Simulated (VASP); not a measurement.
# BaTiO3 (P4/mmm) in VASP: further runs

Runs on BaTiO3. Level: r2SCAN. Tasks: single point.

All numbers are computed with VASP 6.6.1; they aren't measurements. Logs are shortened: lines on timing, memory, paths and dates and some standing lists are left out, and cuts for length are marked.

## Step 1: The cell of the first run

Symmetry: P4/mmm, No. 123, tetragonal system. Conventional cell: a = 4.154 Å, b = 4.154 Å, c = 3.675 Å, α = 90.00°, β = 90.00°, γ = 90.00°. Within 3.7 Å of Ba (site symmetry 4/mmm) lie 12 O at 2.77 to 2.94 Å and 8 Ti at 3.46 Å and 2 Ba at 3.67 Å. Within 2.4 Å of Ti (site symmetry 4/mmm) lie 6 O at 1.84 to 2.08 Å. Within 2.4 Å of O (site symmetry 4/mmm) lie 2 Ti at 1.84 Å. Within 2.8 Å of O (site symmetry mmm) lie 2 Ti at 2.08 Å and 4 Ba at 2.77 Å and 4 O at 2.77 Å.

## Step 2: Single point, r2SCAN (strain +0.040 along x and y, -0.080 along z)

POSCAR

```
BaTiO3
1.0
    4.1537284052      0.0000000000      0.0000000000
    0.0000000000      4.1537284052      0.0000000000
    0.0000000000      0.0000000000      3.6745755312
Ba Ti O
1 1 3
Direct
    0.0000000000      0.0000000000      0.0000000000
    0.5000000000      0.5000000000      0.5000000000
    0.5000000000      0.5000000000      0.0000000000
    0.5000000000      0.0000000000      0.5000000000
    0.0000000000      0.5000000000      0.5000000000
```

INCAR.step1

```
PREC = Accurate
ENCUT = 520
ISMEAR = 0
SIGMA = 0.05
LREAL = False
LASPH = True
NELM = 80
NBANDS = 28
GGA = PE
ALGO = Normal
EDIFF = 1E-4
LWAVE = True
LCHARG = False
```

INCAR.step2

```
PREC = Accurate
ENCUT = 520
EDIFF = 1E-6
ISMEAR = 0
SIGMA = 0.05
LREAL = False
LASPH = True
NELM = 80
ALGO = Normal
ISIF = 2
LWAVE = False
LCHARG = False
METAGGA = R2SCAN
LMIXTAU = True
NBANDS = 28
ISTART = 1
```

KPOINTS

```
regular mesh
0
Gamma
  8 8 8
```

Potentials or basis: VASP PAW PBE potentials, release 64 (Ba_sv, Ti_sv, O).

Launch:

```console
> cat potpaw_PBE.64/Ba_sv/POTCAR potpaw_PBE.64/Ti_sv/POTCAR potpaw_PBE.64/O/POTCAR > POTCAR
> cp INCAR.step1 INCAR
> mpirun -np 1 vasp_std > vasp.out
> cp INCAR.step2 INCAR
> mpirun -np 1 vasp_std > vasp.out
```

OUTCAR:

```text
PREC = Accurate
   ENCUT = 520
   EDIFF = 1E-6
   ISMEAR = 0
   LREAL = False
   LASPH = True
   NELM = 80
   ISIF = 2
   METAGGA = R2SCAN
   ISTART = 1

 ion  position               nearest neighbor table
   1  0.000  0.000  0.000-   4 2.77   5 2.77   4 2.77   5 2.77   5 2.77   5 2.77   4 2.77   4 2.77
                             3 2.94   3 2.94   3 2.94   3 2.94   2 3.46   2 3.46   2 3.46   2 3.46
   2  0.500  0.500  0.500-   3 1.84   3 1.84   5 2.08   4 2.08   4 2.08   5 2.08   1 3.46   1 3.46
                             1 3.46   1 3.46   1 3.46   1 3.46   1 3.46   1 3.46
   3  0.500  0.500  0.000-   2 1.84   2 1.84   1 2.94   1 2.94   1 2.94   1 2.94
   4  0.500  0.000  0.500-   2 2.08   2 2.08   1 2.77   1 2.77   1 2.77   1 2.77
   5  0.000  0.500  0.500-   2 2.08   2 2.08   1 2.77   1 2.77   1 2.77   1 2.77

  LATTYP: Found a simple tetragonal cell.
 ALAT       =     4.1537284052
 C/A-ratio  =     0.8846451122

  Lattice vectors:

 A1 = (   4.1537284052,   0.0000000000,   0.0000000000)
 A2 = (   0.0000000000,   4.1537284052,   0.0000000000)
 A3 = (   0.0000000000,   0.0000000000,   3.6745755312)

Analysis of symmetry for initial positions (statically):
=====================================================================
 Subroutine PRICEL returns:
 Original cell was already a primitive cell.

 Routine SETGRP: Setting up the symmetry group for a
 simple tetragonal supercell.

 Subroutine GETGRP returns: Found 16 space group operations
 (whereof 16 operations were pure point group operations)
 out of a pool of 16 trial point group operations.

The static configuration has the point symmetry D_4h.

Analysis of symmetry for dynamics (positions and initial velocities):
=====================================================================
 Subroutine PRICEL returns:
 Original cell was already a primitive cell.

 Routine SETGRP: Setting up the symmetry group for a
 simple tetragonal supercell.

 Subroutine GETGRP returns: Found 16 space group operations
 (whereof 16 operations were pure point group operations)
 out of a pool of 16 trial point group operations.

The dynamic configuration has the point symmetry D_4h.

 Subroutine INISYM returns: Found 16 space group operations
 (whereof 16 operations are pure point group operations),
 and found     1 'primitive' translations

----------------------------------------------------------------------------------------

                                     Primitive cell

  volume of cell :      63.3991

  direct lattice vectors                    reciprocal lattice vectors
     4.153728405  0.000000000  0.000000000     0.240747565  0.000000000  0.000000000
     0.000000000  4.153728405  0.000000000     0.000000000  0.240747565  0.000000000
     0.000000000  0.000000000  3.674575531     0.000000000  0.000000000  0.272140276

  length of vectors
     4.153728405  4.153728405  3.674575531     0.240747565  0.240747565  0.272140276

  position of ions in fractional coordinates (direct lattice)
     0.000000000  0.000000000  0.000000000
     0.500000000  0.500000000  0.500000000
     0.500000000  0.500000000  0.000000000
     0.500000000  0.000000000  0.500000000
     0.000000000  0.500000000  0.500000000

  ion indices of the primitive-cell ions
   primitive index   ion index
                 1           1
                 2           2
                 3           3
                 4           4
                 5           5

----------------------------------------------------------------------------------------

 KPOINTS: regular mesh

Automatic generation of k-mesh.
 Grid dimensions read from file:
 generate k-points for:    8    8    8

 Generating k-lattice:

  Cartesian coordinates                     Fractional coordinates (reciprocal lattice)
     0.030093446  0.000000000  0.000000000     0.125000000  0.000000000  0.000000000
     0.000000000  0.030093446  0.000000000     0.000000000  0.125000000  0.000000000
     0.000000000  0.000000000  0.034017535     0.000000000  0.000000000  0.125000000

  Length of vectors
     0.030093446  0.030093446  0.034017535

  Shift w.r.t. Gamma in fractional coordinates (k-lattice)
     0.000000000  0.000000000  0.000000000

 Subroutine IBZKPT returns following result:
 ===========================================

 Found     75 irreducible k-points:

 Following reciprocal coordinates:
            Coordinates               Weight
  0.000000  0.000000  0.000000      1.000000
  0.125000  0.000000  0.000000      4.000000
  0.250000  0.000000  0.000000      4.000000
  0.375000  0.000000  0.000000      4.000000
  0.500000  0.000000  0.000000      2.000000
  0.125000  0.125000  0.000000      4.000000
[... 16 lines left out ...]
  0.375000  0.125000  0.125000     16.000000
  0.500000  0.125000  0.125000      8.000000
 [... further k-points ...]
   k-points           NKPTS =     75   k-points in BZ     NKDIM =     75   number of bands    NBANDS=     28
   number of dos      NEDOS =    301   number of ions     NIONS =      5
   total plane-waves  NPLWV =  28672
   dimension x,y,z NGX =    32 NGY =   32 NGZ =   28
   dimension x,y,z NGXF=    64 NGYF=   64 NGZF=   56
   ions per type =               1   1   3
   NGX,Y,Z   is equivalent  to a cutoff of  12.81, 12.81, 12.67 a.u.
   NGXF,Y,Z  is equivalent  to a cutoff of  25.61, 25.61, 25.34 a.u.
 SYSTEM =  unknown system
   PREC   = accura    normal or accurate (medium, high low for compatibility)
   ISTART =      1    job   : 0-new  1-cont  2-samecut
   ICHARG =      0    charge: 1-file 2-atom 10-const
   ISPIN  =      1    spin polarized calculation?
   LNONCOLLINEAR =      F non collinear calculations
   LSORBIT =      F    spin-orbit coupling
   LASPH  =      T    aspherical Exc in radial PAW
   ENCUT  =  520.0 eV  38.22 Ry    6.18 a.u.   7.72  7.72  6.83*2*pi/ulx,y,z
   NELM   =     80;   NELMIN=  2; NELMDL=  0     # of ELM steps
   EDIFF  = 0.1E-05   stopping-criterion for ELM
   LREAL  =      F    real-space projection
   EDIFFG = 0.1E-04   stopping-criterion for IOM
   NSW    =      0    number of steps for IOM
   IBRION =     -1    ionic relax: 0-MD 1-quasi-New 2-CG
   NFREE  =      0    steps in history (QN), initial steepest desc. (CG)
   ISIF   =      2    stress and relaxation
   ISYM   =      2    0-nonsym 1-usesym 2-fastsym
   POTIM  = 0.5000    time-step for ionic-motion
   TEBEG  =    0.0;   TEEND  =   0.0 temperature during run
   PSTRESS=    0.0 pullay stress
   NELECT =      40.0000    total number of electrons
   NUPDOWN=      -1.0000    fix difference up-down
   EMIN   =  10.00;   EMAX   =-10.00  energy-range for DOS
   EFERMI =   0.00;   METHOD = LEGACY
   ISMEAR =     0;   SIGMA  =   0.05  broadening in eV -4-tet -1-fermi 0-gaus
   EFERMI_NEDOS =   21; number of points for ismear=-14 and -15
   IALGO  =     38    algorithm
   IMIX   =      4    mixing-type and parameters
     AMIX     =   0.40;   BMIX     =  1.00
     AMIX_MAG =   1.60;   BMIX_MAG =  1.00
  volume/ion in A,a.u.               =      12.68        85.57
  Fermi-wavevector in a.u.,A,eV,Ry     =   1.404108  2.653379 26.824131  1.971518
  Thomas-Fermi vector in A             =   2.526702
   LORBIT       =      0    0 simple, 1 ext, 2 COOP (PROOUT), +10 PAW based schemes
   METAGGA = R2SCAN    functional components
   LHFCALC =     F    Hartree Fock is set to
   AEXX    =    0.0000 exact exchange contribution
   IVDW    =     0    specifies the selected vdW correction
   LEPSILON=     F    determine dielectric tensor
   LRPA    =     F    only Hartree local field effects (RPA)
 non-spin polarized calculation
 Gauss-broadening in eV      SIGMA  =   0.05
  energy-cutoff  :      520.00
  volume of cell :       63.40
 maximum number of plane-waves:      1736
 NGX is ok and might be reduce to    32

 number of electron      40.0000003 magnetization

 Free energy of the ion-electron system (eV)
  ---------------------------------------------------
  ext. energy  EPLUGINS =         0.00000000
  ---------------------------------------------------
  free energy    TOTEN  =       -73.74381168 eV

  energy without entropy =      -73.74381168  energy(sigma->0) =      -73.74381168

 E-fermi :   4.0731     XC(G=0): -11.9754

 val. band max:        3.7514535866   @ k =   0.5000   0.5000   0.5000
 cond. band min:       5.6456161240   @ k =   0.0000   0.0000   0.0000
 fundamental gap:      1.8941625373
 Fermi energy:         4.0731096859

 k-point     1 :       0.0000    0.0000    0.0000
  band No.  band energies     occupation
      1     -55.1596      2.00000
      2     -30.4407      2.00000
      3     -30.2998      2.00000
      4     -30.2998      2.00000
      5     -21.8546      2.00000
      6     -14.8066      2.00000
[... 20 lines left out ...]
     27       9.9653      0.00000
     28      12.2389      0.00000

 k-point     2 :       0.1250    0.0000    0.0000
  band No.  band energies     occupation
      1     -55.1595      2.00000
      2     -30.4405      2.00000
      3     -30.3053      2.00000
      4     -30.2996      2.00000
      5     -21.8392      2.00000
      6     -14.8264      2.00000
[... 20 lines left out ...]
     27      10.2297      0.00000
     28      12.5475      0.00000

 k-point     3 :       0.2500    0.0000    0.0000
  band No.  band energies     occupation
      1     -55.1592      2.00000
      2     -30.4401      2.00000
      3     -30.3183      2.00000
      4     -30.2992      2.00000
      5     -21.8016      2.00000
      6     -14.8820      2.00000
[... 20 lines left out ...]
     27      10.8900      0.00000
     28      12.8597      0.00000

 k-point     4 :       0.3750    0.0000    0.0000
  band No.  band energies     occupation
      1     -55.1590      2.00000
      2     -30.4397      2.00000
      3     -30.3313      2.00000
      4     -30.2988      2.00000
      5     -21.7632      2.00000
      6     -14.9477      2.00000
[... 578 lines left out ...]
     27      11.3732      0.00000
     28      12.6815      0.00000

 k-point    23 :       0.3750    0.1250    0.1250
  band No.  band energies     occupation
      1     -55.1583      2.00000
      2     -30.4640      2.00000
      3     -30.3299      2.00000
      4     -30.3031      2.00000
      5     -21.7263      2.00000
      6     -14.7700      2.00000
[... 20 lines left out ...]
     27      12.0628      0.00000
     28      12.8915      0.00000

 k-point    24 :       0.5000    0.1250    0.1250
  band No.  band energies     occupation
      1     -55.1582      2.00000
      2     -30.4638      2.00000
      3     -30.3352      2.00000
      4     -30.3029      2.00000
      5     -21.7121      2.00000
      6     -14.7918      2.00000
[... 20 lines left out ...]
     27      12.3689      0.00000
     28      12.9409      0.00000

 [... further k-points ...]
[... 5 lines left out ...]
  --------------------------------------------------------------------------------------
  -------------------------------------------------------------------------------------
  Total       -1.5263581     -1.5263581     11.1720057      0.0000000      0.0000000      0.0000000
  in kB      -38.5730212    -38.5730212    282.3308667      0.0000000      0.0000000      0.0000000
  external PRESSURE =      68.3949414 kB  Pullay stress =       0.0000000 kB

 VOLUME and BASIS-vectors are now :
 -----------------------------------------------------------------------------
  energy-cutoff  :      520.00
  volume of cell :       63.40
      direct lattice vectors                 reciprocal lattice vectors
     4.153728405  0.000000000  0.000000000     0.240747565  0.000000000  0.000000000
     0.000000000  4.153728405  0.000000000     0.000000000  0.240747565  0.000000000
     0.000000000  0.000000000  3.674575531     0.000000000  0.000000000  0.272140276

 POSITION                                       TOTAL-FORCE (eV/Angst)
 -----------------------------------------------------------------------------------
      0.00000      0.00000      0.00000         0.000000      0.000000      0.000000
      2.07686      2.07686      1.83729         0.000000      0.000000      0.000000
      2.07686      2.07686      0.00000         0.000000      0.000000      0.000000
      2.07686      0.00000      1.83729         0.000000      0.000000      0.000000
      0.00000      2.07686      1.83729         0.000000      0.000000      0.000000
 -----------------------------------------------------------------------------------
    total drift:                                0.000000     -0.000000     -0.000000

  FREE ENERGIE OF THE ION-ELECTRON SYSTEM (eV)
  ---------------------------------------------------
  free  energy   TOTEN  =       -73.7438116770 eV

  energy  without entropy=      -73.7438116770  energy(sigma->0) =      -73.74381168
```

Run time: 8.5 min. Hardware: 1 thread of Intel Xeon 8259CL, shared host; peak memory 0.27 GiB.

Results:

```yaml
Free_energy: -73.7438 eV
Pressure: 6.8 GPa
Band_gap_on_the_k_mesh: 1.89 eV (least direct gap 2.05 eV)
```

Caveat: the cell differs from its parent crystal (strain +0.040 along x and y, -0.080 along z); the stress differs along the axes, from -4 to 28 GPa; the PAW data sets were made with another functional, which shifts forces and pressure a little; spin-orbit coupling is left out, which moves the levels of the heavy elements.

## Step 3: Single point, r2SCAN (strain -0.040 along x and y, +0.080 along z)

POSCAR, as its differences from that of step 2:

```diff
@@ -2,5 +2,5 @@
 1.0
-    4.1537284052      0.0000000000      0.0000000000
-    0.0000000000      4.1537284052      0.0000000000
-    0.0000000000      0.0000000000      3.6745755312
+    3.8342108356      0.0000000000      0.0000000000
+    0.0000000000      3.8342108356      0.0000000000
+    0.0000000000      0.0000000000      4.3136321454
 Ba Ti O
```

INCAR.step1

```
SYSTEM = BaTiO3
PREC     = Accurate       ! precision mode
ENCUT    = 520            ! plane-wave cutoff, eV
ISMEAR   = 0              ! smearing method
SIGMA    = 0.05           ! smearing width, eV
LREAL    = .False.        ! projectors in reciprocal space
LASPH    = .True.         ! aspherical terms in the spheres
NELM     = 100            ! most SCF steps
NBANDS   = 28             ! bands
GGA      = PE             ! functional
ALGO     = Normal         ! electronic algorithm
EDIFF    = 1E-4           ! SCF threshold, eV
LWAVE    = .True.         ! write WAVECAR
LCHARG   = .False.        ! write CHGCAR
```

INCAR.step2

```
SYSTEM = BaTiO3
PREC     = Accurate       ! precision mode
ENCUT    = 520            ! plane-wave cutoff, eV
EDIFF    = 1E-7           ! SCF threshold, eV
ISMEAR   = 0              ! smearing method
SIGMA    = 0.05           ! smearing width, eV
LREAL    = .False.        ! projectors in reciprocal space
LASPH    = .True.         ! aspherical terms in the spheres
NELM     = 100            ! most SCF steps
ALGO     = Normal         ! electronic algorithm
ISIF     = 2              ! what is computed and relaxed
LWAVE    = .False.        ! write WAVECAR
LCHARG   = .True.         ! write CHGCAR
METAGGA  = R2SCAN         ! meta-GGA
LMIXTAU  = .True.       
LELF     = .True.         ! ELF
LVHAR    = .True.       
NBANDS   = 28             ! bands
ISTART   = 1
```

KPOINTS

```
regular mesh
0
Gamma
  8 8 8
  0 0 0
```

Potentials or basis: VASP PAW PBE potentials, release 64 (Ba_sv, Ti_sv, O).

Launch:

```console
> cat potpaw_PBE.64/Ba_sv/POTCAR potpaw_PBE.64/Ti_sv/POTCAR potpaw_PBE.64/O/POTCAR > POTCAR
> cp INCAR.step1 INCAR
> mpirun -np 1 vasp_std > vasp.out
> cp INCAR.step2 INCAR
> mpirun -np 1 vasp_std > vasp.out
```

OUTCAR:

```text
SYSTEM = BaTiO3
   PREC = Accurate
   ENCUT = 520
   EDIFF = 1E-7
   ISMEAR = 0
   LREAL = .False.
   LASPH = .True.
   NELM = 100
   ISIF = 2
   METAGGA = R2SCAN
   ISTART = 1

 ion  position               nearest neighbor table
   1  0.000  0.000  0.000-   3 2.71   3 2.71   3 2.71   3 2.71   5 2.89   4 2.89   5 2.89   5 2.89
                             5 2.89   4 2.89   4 2.89   4 2.89   2 3.46   2 3.46   2 3.46   2 3.46
   2  0.500  0.500  0.500-   4 1.92   5 1.92   4 1.92   5 1.92   3 2.16   3 2.16   1 3.46   1 3.46
                             1 3.46   1 3.46   1 3.46   1 3.46   1 3.46   1 3.46
   3  0.500  0.500  0.000-   2 2.16   2 2.16   1 2.71   1 2.71   1 2.71   1 2.71
   4  0.500  0.000  0.500-   2 1.92   2 1.92   1 2.89   1 2.89   1 2.89   1 2.89
   5  0.000  0.500  0.500-   2 1.92   2 1.92   1 2.89   1 2.89   1 2.89   1 2.89

  LATTYP: Found a simple tetragonal cell.
 ALAT       =     3.8342108356
 C/A-ratio  =     1.1250378058

  Lattice vectors:

 A1 = (   3.8342108356,   0.0000000000,   0.0000000000)
 A2 = (   0.0000000000,   3.8342108356,   0.0000000000)
 A3 = (   0.0000000000,   0.0000000000,   4.3136321454)

[... 182 lines left out ...]

 val. band max:        3.7975727450   @ k =   0.5000   0.5000   0.5000
 cond. band min:       5.7414188005   @ k =   0.0000   0.0000   0.0000
 fundamental gap:      1.9438460555
 Fermi energy:         4.1012809725

 k-point     1 :       0.0000    0.0000    0.0000
  band No.  band energies     occupation
      1     -55.1590      2.00000
      2     -30.3543      2.00000
      3     -30.3543      2.00000
      4     -30.3172      2.00000
      5     -21.8367      2.00000
      6     -14.5415      2.00000
[... 733 lines left out ...]
     27      12.4431      0.00000
     28      13.1051      0.00000

 [... further k-points ...]

------------------------ aborting loop because EDIFF is reached ----------------------------------------

  FORCE on cell =-STRESS in cart. coord.  units (eV):
  Direction    XX          YY          ZZ          XY          YZ          ZX
  --------------------------------------------------------------------------------------
  -------------------------------------------------------------------------------------
  Total        5.6322458      5.6322458     -3.5586724      0.0000000     -0.0000000      0.0000000
  in kB      142.2974432    142.2974432    -89.9090704      0.0000000     -0.0000000      0.0000000
  external PRESSURE =      64.8952720 kB  Pullay stress =       0.0000000 kB

 VOLUME and BASIS-vectors are now :
 -----------------------------------------------------------------------------
  energy-cutoff  :      520.00
  volume of cell :       63.42
      direct lattice vectors                 reciprocal lattice vectors
     3.834210836  0.000000000  0.000000000     0.260809862  0.000000000  0.000000000
     0.000000000  3.834210836  0.000000000     0.000000000  0.260809862  0.000000000
     0.000000000  0.000000000  4.313632145     0.000000000  0.000000000  0.231823198

 POSITION                                       TOTAL-FORCE (eV/Angst)
 -----------------------------------------------------------------------------------
      0.00000      0.00000      0.00000         0.000000      0.000000      0.000000
      1.91711      1.91711      2.15682         0.000000      0.000000      0.000000
      1.91711      1.91711      0.00000         0.000000      0.000000      0.000000
      1.91711      0.00000      2.15682         0.000000      0.000000      0.000000
      0.00000      1.91711      2.15682         0.000000      0.000000      0.000000
 -----------------------------------------------------------------------------------
    total drift:                                0.000000      0.000000     -0.000000

  FREE ENERGIE OF THE ION-ELECTRON SYSTEM (eV)
  ---------------------------------------------------
  free  energy   TOTEN  =       -73.8586493921 eV

  energy  without entropy=      -73.8586493921  energy(sigma->0) =      -73.85864939
```

It took 14 min on 1 thread of Intel Xeon 8259CL, shared host; peak memory 0.27 GiB.

What came out:

| Item | Value |
| --- | --- |
| Free energy | -73.8586 eV |
| Pressure | 6.5 GPa |
| Band gap on the k mesh | 1.94 eV (least direct gap 2.18 eV) |

Caveat: the cell differs from its parent crystal (strain -0.040 along x and y, +0.080 along z); the stress differs along the axes, from -9 to 14 GPa; the PAW data sets were made with another functional, which shifts forces and pressure a little; spin-orbit coupling is left out, which moves the levels of the heavy elements. A k mesh can miss the band edges.
